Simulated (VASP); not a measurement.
Here is a VASP 6.6.1 calculation.

The input INCAR:

```
SYSTEM = Se
  ALGO = Normal
  EDIFF = 1E-8
  ENCUT = 400
  GGA = CA
  GGA_COMPAT = .FALSE.
  ISIF = 2
  ISMEAR = -1
  LASPH = .TRUE.
  LCHARG = .FALSE.
  LEFG = .TRUE.
  LREAL = .FALSE.
  LWAVE = .FALSE.
  NBANDS = 16
  NELM = 120
  PREC = Accurate
  SIGMA = 0.03
```

Contents of KPOINTS:

```
k-points
0
G
  8 8 6
  0 0 0
```

The input POSCAR:

```
Se
1.0
    4.3987213744      0.0000000000      0.0000000000
   -2.1993606872      3.8094044544      0.0000000000
    0.0000000000      0.0000000000      4.9494500000
Se
3
Direct
    0.2170000000      0.0000000000      0.1666666667
    0.0000000000      0.2170000000      0.8333333333
    0.7830000000      0.7830000000      0.5000000000
```

Potentials or basis: VASP PAW LDA potentials, release 64 (Se).

The run is started by

```console
$ cat potpaw_LDA.64/Se/POTCAR > POTCAR
$ mpirun -np 1 vasp_std > vasp.out
```

(1) Estimate the largest force.

(2) Predict the pressure.

Answers

(1) 0.763 eV/Å.

(2) 0.6 GPa.

Caveat: the cell differs from its parent crystal (equal xx and yy strain of +1 %); without QUAD_EFG the Cq values of the log hold for a quadrupole moment of 1 mb, not for the nuclei.

The VASP run behind this (3 atoms in its input) took 38 s of wall time on one MPI rank of Intel Xeon (Emerald Rapids). The host was shared with other jobs.
